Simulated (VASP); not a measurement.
# CoSi2 in VASP: single point with PBE

Aim: the single point of CoSi2 with PBE.

All numbers are computed with VASP 6.6.1; they aren't measurements. Logs are shortened: lines on timing, memory, paths and dates and some standing lists are left out, and cuts for length are marked.

## (1) The cell of the first run

The cell holds a slab with vacuum, 6 atoms: a = 3.617 Å, b = 3.617 Å, c = 27.529 Å, α = 90.00°, β = 90.00°, γ = 120.00°.

## (2) Single point, PBE

INCAR reads:

```
PREC     = Accurate       # precision mode
ENCUT    = 520            # plane-wave cutoff, eV
EDIFF    = 1E-6           # SCF threshold, eV
ISMEAR   = 1              # smearing method
SIGMA    = 0.1            # smearing width, eV
LREAL    = False          # projectors in reciprocal space
LASPH    = True           # aspherical terms in the spheres
NELM     = 120            # most SCF steps
ALGO     = Normal         # electronic algorithm
ISIF     = 2              # what is computed and relaxed
LWAVE    = False          # write WAVECAR
LCHARG   = False          # write CHGCAR
LDIPOL   = True         
IDIPOL   = 3            
DIPOL    = 0.5 0.5 0.698
GGA      = PE             # functional
NBANDS   = 26             # bands
GGA_COMPAT= False        
NELMDL   = -8
```

KPOINTS reads:

```
Automatic mesh
0
Gamma
  12 12 1
```

POSCAR reads:

```
CoSi2
1.0
    3.6174699773      0.0000000000      0.0000000000
   -1.8087349886      3.1328208978      0.0000000000
    0.0000000000      0.0000000000     27.5292763033
Si Co
4 2
Direct
    0.0000000000      0.0000000000      0.5961987307
    0.3333333333      0.6666666667      0.6744181435
    0.6666666667      0.3333333333      0.7265263687
    0.0000000000      0.0000000000      0.7884063323
    0.6666666667      0.3333333333      0.6419125225
    0.3333333333      0.6666666667      0.7598890661
```

Potentials or basis: VASP PAW PBE potentials, release 64 (Si, Co).

Command:

```sh
> cat potpaw_PBE.64/Si/POTCAR potpaw_PBE.64/Co/POTCAR > POTCAR
> mpirun -np 1 vasp_std > vasp.out
```

OUTCAR:

```text
PREC = Accurate
   ENCUT = 520
   EDIFF = 1E-6
   ISMEAR = 1
   LREAL = False
   LASPH = True
   NELM = 120
   ISIF = 2
   GGA = PE
   NELMDL = -8

 ion  position               nearest neighbor table
   1  0.000  0.000  0.596-   5 2.44   5 2.44   5 2.44   2 3.00   2 3.00   2 3.00
   2  0.333  0.667  0.674-   5 2.27   5 2.27   5 2.27   6 2.35   3 2.53   3 2.53   3 2.53   1 3.00
                             1 3.00   1 3.00
   3  0.667  0.333  0.727-   6 2.28   6 2.28   6 2.28   5 2.33   2 2.53   2 2.53   2 2.53   4 2.70
                             4 2.70   4 2.70
   4  0.000  0.000  0.788-   6 2.23   6 2.23   6 2.23   3 2.70   3 2.70   3 2.70
   5  0.667  0.333  0.642-   2 2.27   2 2.27   2 2.27   3 2.33   1 2.44   1 2.44   1 2.44
   6  0.333  0.667  0.760-   4 2.23   4 2.23   4 2.23   3 2.28   3 2.28   3 2.28   2 2.35

  LATTYP: Found a hexagonal cell.
 ALAT       =     3.6174699773
 C/A-ratio  =     7.6100911621

  Lattice vectors:

 A1 = (   3.6174699773,   0.0000000000,   0.0000000000)
 A2 = (  -1.8087349886,   3.1328208978,   0.0000000000)
 A3 = (   0.0000000000,   0.0000000000,  27.5292763033)

Analysis of symmetry for initial positions (statically):
=====================================================================
 Subroutine PRICEL returns:
 Original cell was already a primitive cell.

 Routine SETGRP: Setting up the symmetry group for a
 hexagonal supercell.

 Subroutine GETGRP returns: Found  6 space group operations
 (whereof  6 operations were pure point group operations)
 out of a pool of 24 trial point group operations.

The static configuration has the point symmetry C_3v.

Analysis of symmetry for dynamics (positions and initial velocities):
=====================================================================
 Subroutine PRICEL returns:
 Original cell was already a primitive cell.

 Routine SETGRP: Setting up the symmetry group for a
 hexagonal supercell.

 Subroutine GETGRP returns: Found  6 space group operations
 (whereof  6 operations were pure point group operations)
 out of a pool of 24 trial point group operations.

The dynamic configuration has the point symmetry C_3v.

 Subroutine INISYM returns: Found  6 space group operations
 (whereof  6 operations are pure point group operations),
 and found     1 'primitive' translations

----------------------------------------------------------------------------------------

                                     Primitive cell

  volume of cell :     311.9861

  direct lattice vectors                    reciprocal lattice vectors
     3.617469977  0.000000000  0.000000000     0.276436296  0.159600570  0.000000000
    -1.808734989  3.132820898  0.000000000     0.000000000  0.319201139  0.000000000
     0.000000000  0.000000000 27.529276303     0.000000000  0.000000000  0.036324965

  length of vectors
     3.617469977  3.617469977 27.529276303     0.319201139  0.319201139  0.036324965

  position of ions in fractional coordinates (direct lattice)
     0.000000000  0.000000000  0.596198731
     0.333333333  0.666666667  0.674418143
     0.666666667  0.333333333  0.726526369
     0.000000000  0.000000000  0.788406332
     0.666666667  0.333333333  0.641912523
     0.333333333  0.666666667  0.759889066

  ion indices of the primitive-cell ions
   primitive index   ion index
                 1           1
                 2           2
                 3           3
                 4           4
                 5           5
                 6           6

----------------------------------------------------------------------------------------

 KPOINTS: Automatic mesh

Automatic generation of k-mesh.
 Grid dimensions read from file:
 generate k-points for:   12   12    1

 Generating k-lattice:

  Cartesian coordinates                     Fractional coordinates (reciprocal lattice)
     0.023036358  0.013300047  0.000000000     0.083333333  0.000000000  0.000000000
     0.000000000  0.026600095  0.000000000     0.000000000  0.083333333  0.000000000
     0.000000000  0.000000000  0.036324965     0.000000000  0.000000000  1.000000000

  Length of vectors
     0.026600095  0.026600095  0.036324965

  Shift w.r.t. Gamma in fractional coordinates (k-lattice)
     0.000000000  0.000000000  0.000000000

 Subroutine IBZKPT returns following result:
 ===========================================

 Found     19 irreducible k-points:

 Following reciprocal coordinates:
            Coordinates               Weight
  0.000000  0.000000  0.000000      1.000000
  0.083333  0.000000  0.000000      6.000000
  0.166667  0.000000  0.000000      6.000000
  0.250000  0.000000  0.000000      6.000000
  0.333333 -0.000000  0.000000      6.000000
  0.416667  0.000000  0.000000      6.000000
[... 11 lines left out ...]
  0.333333  0.250000  0.000000     12.000000
  0.333333  0.333333  0.000000      2.000000
   k-points           NKPTS =     19   k-points in BZ     NKDIM =     19   number of bands    NBANDS=     26
   number of dos      NEDOS =    301   number of ions     NIONS =      6
   total plane-waves  NPLWV = 164640
   dimension x,y,z NGX =    28 NGY =   28 NGZ =  210
   dimension x,y,z NGXF=    56 NGYF=   56 NGZF=  420
   ions per type =               4   2
   NGX,Y,Z   is equivalent  to a cutoff of  12.87, 12.87, 12.68 a.u.
   NGXF,Y,Z  is equivalent  to a cutoff of  25.74, 25.74, 25.36 a.u.
 SYSTEM =  unknown system
   PREC   = accura    normal or accurate (medium, high low for compatibility)
   ISTART =      0    job   : 0-new  1-cont  2-samecut
   ICHARG =      2    charge: 1-file 2-atom 10-const
   ISPIN  =      1    spin polarized calculation?
   LNONCOLLINEAR =      F non collinear calculations
   LSORBIT =      F    spin-orbit coupling
   LASPH  =      T    aspherical Exc in radial PAW
   ENCUT  =  520.0 eV  38.22 Ry    6.18 a.u.   6.73  6.73 51.19*2*pi/ulx,y,z
   NELM   =    120;   NELMIN=  2; NELMDL= -8     # of ELM steps
   EDIFF  = 0.1E-05   stopping-criterion for ELM
   LREAL  =      F    real-space projection
   EDIFFG = 0.1E-04   stopping-criterion for IOM
   NSW    =      0    number of steps for IOM
   IBRION =     -1    ionic relax: 0-MD 1-quasi-New 2-CG
   NFREE  =      0    steps in history (QN), initial steepest desc. (CG)
   ISIF   =      2    stress and relaxation
   ISYM   =      2    0-nonsym 1-usesym 2-fastsym
   POTIM  = 0.5000    time-step for ionic-motion
   TEBEG  =    0.0;   TEEND  =   0.0 temperature during run
   PSTRESS=    0.0 pullay stress
   NELECT =      34.0000    total number of electrons
   NUPDOWN=      -1.0000    fix difference up-down
   EMIN   =  10.00;   EMAX   =-10.00  energy-range for DOS
   EFERMI =   0.00;   METHOD = LEGACY
   ISMEAR =     1;   SIGMA  =   0.10  broadening in eV -4-tet -1-fermi 0-gaus
   EFERMI_NEDOS =   21; number of points for ismear=-14 and -15
   IALGO  =     38    algorithm
   IMIX   =      4    mixing-type and parameters
     AMIX     =   0.40;   BMIX     =  1.00
     AMIX_MAG =   1.60;   BMIX_MAG =  1.00
  volume/ion in A,a.u.               =      52.00       350.90
  Fermi-wavevector in a.u.,A,eV,Ry     =   0.781969  1.477707  8.319623  0.611475
  Thomas-Fermi vector in A             =   1.885596
   LORBIT       =      0    0 simple, 1 ext, 2 COOP (PROOUT), +10 PAW based schemes
   GGA     = PE    functional components
   LHFCALC =     F    Hartree Fock is set to
   AEXX    =    0.0000 exact exchange contribution
   IVDW    =     0    specifies the selected vdW correction
   LEPSILON=     F    determine dielectric tensor
   LRPA    =     F    only Hartree local field effects (RPA)
 non-spin polarized calculation
 Methfessel and Paxton  Order N= 1 SIGMA  =   0.10
  energy-cutoff  :      520.00
  volume of cell :      311.99
 maximum number of plane-waves:      8455
 NGX is ok and might be reduce to    28
   NGX = 13   NGY = 13   NGZ =103

 dipolmoment           0.000000      0.000000     -0.058174 electrons x Angstroem

 number of electron      34.0000007 magnetization

 dipolmoment           0.000000      0.000000      0.025063 electrons x Angstroem

 Free energy of the ion-electron system (eV)
  ---------------------------------------------------
  ext. energy  EPLUGINS =         0.00000000
  ---------------------------------------------------
  free energy    TOTEN  =       -35.50262309 eV

  energy without entropy =      -35.49254497  energy(sigma->0) =      -35.49926372

 E-fermi :  -0.7653     XC(G=0):  -3.6240

 val. band max:       -0.7682885425   @ k =   0.4167   0.1667   0.0000
 cond. band min:      -0.7651328400   @ k =   0.3333   0.2500   0.0000
 fundamental gap:      0.0031557024
 Fermi energy:        -0.7653222212

 k-point     1 :       0.0000    0.0000    0.0000
  band No.  band energies     occupation
      1     -13.5155      2.00000
      2     -11.1368      2.00000
      3      -8.8821      2.00000
      4      -5.5669      2.00000
      5      -4.5838      2.00000
      6      -4.5838      2.00000
[... 18 lines left out ...]
     25       3.5286      0.00000
     26       4.0381      0.00000

 k-point     2 :       0.0833    0.0000    0.0000
  band No.  band energies     occupation
      1     -13.4151      2.00000
      2     -11.0359      2.00000
      3      -8.8104      2.00000
      4      -5.6135      2.00000
      5      -4.6675      2.00000
      6      -4.5591      2.00000
[... 18 lines left out ...]
     25       3.8225      0.00000
     26       3.8713      0.00000

 k-point     3 :       0.1667    0.0000    0.0000
  band No.  band energies     occupation
      1     -13.1162      2.00000
      2     -10.7367      2.00000
      3      -8.6043      2.00000
      4      -5.8915      2.00000
      5      -4.7985      2.00000
      6      -4.4990      2.00000
[... 427 lines left out ...]
 k-point    18 :       0.3333    0.2500    0.0000
  band No.  band energies     occupation
      1     -10.1510      2.00000
      2      -9.0610      2.00000
      3      -8.2755      2.00000
      4      -7.7205      2.00000
      5      -6.0899      2.00000
      6      -5.6780      2.00000
[... 18 lines left out ...]
     25       5.1936      0.00000
     26       5.7168      0.00000

 k-point    19 :       0.3333    0.3333    0.0000
  band No.  band energies     occupation
      1      -9.5417      2.00000
      2      -9.3356      2.00000
      3      -8.5227      2.00000
      4      -7.6044      2.00000
      5      -5.7437      2.00000
      6      -5.7379      2.00000
[... 18 lines left out ...]
     25       4.8621      0.00000
     26       6.3233      0.00000

------------------------ aborting loop because EDIFF is reached ----------------------------------------

 vacuum level on the upper side and lower side of the slab       (xc-potential included)         0.187        -0.204

  FORCE on cell =-STRESS in cart. coord.  units (eV):
  Direction    XX          YY          ZZ          XY          YZ          ZX
  --------------------------------------------------------------------------------------
  -------------------------------------------------------------------------------------
  Total        1.9501403      1.9501403     -3.2994732      0.0000000      0.0000000      0.0000000
  in kB       10.0147738     10.0147738    -16.9441538      0.0000000      0.0000000      0.0000000
  external PRESSURE =       1.0284646 kB  Pullay stress =       0.0000000 kB

 VOLUME and BASIS-vectors are now :
 -----------------------------------------------------------------------------
  energy-cutoff  :      520.00
  volume of cell :      311.99
      direct lattice vectors                 reciprocal lattice vectors
     3.617469977  0.000000000  0.000000000     0.276436296  0.159600570  0.000000000
    -1.808734989  3.132820898  0.000000000     0.000000000  0.319201139  0.000000000
     0.000000000  0.000000000 27.529276303     0.000000000  0.000000000  0.036324965

 POSITION                                       TOTAL-FORCE (eV/Angst)
 -----------------------------------------------------------------------------------
      0.00000      0.00000     16.41292         0.000000     -0.000000      1.957398
     -0.00000      2.08855     18.56624         0.000000     -0.000000     -0.310089
      1.80873      1.04427     20.00075         0.000000      0.000000      0.093036
      0.00000      0.00000     21.70426        -0.000000     -0.000000     -0.123462
      1.80873      1.04427     17.67139        -0.000000      0.000000     -1.533532
     -0.00000      2.08855     20.91920         0.000000     -0.000000     -0.083350
 -----------------------------------------------------------------------------------
    total drift:                                0.000000     -0.000000     -0.000128

  FREE ENERGIE OF THE ION-ELECTRON SYSTEM (eV)
  ---------------------------------------------------
  free  energy   TOTEN  =       -35.5026230931 eV

  energy  without entropy=      -35.4925449696  energy(sigma->0) =      -35.49926372

 vacuum level on the upper side and lower side of the slab         3.756         3.378
```

It took 6.6 min on 1 thread of Intel Xeon 8259CL, shared host; peak memory 0.48 GiB.

Results:

```yaml
Free_energy: -35.5026 eV
Largest_force: 1.957 eV/Å
Band_gap_on_the_k_mesh: zero (bands 17 and 18 overlap by 1.75 eV)
```

Forces in eV/Å, atoms in the order of the input:
```
Si   0.000  0.000  1.957
Si   0.000  0.000 -0.310
Si   0.000  0.000  0.093
Si   0.000  0.000 -0.123
Co   0.000  0.000 -1.534
Co   0.000  0.000 -0.083
```

Spin polarisation is off, so any magnetic state and its effect on volume and gap are missing.
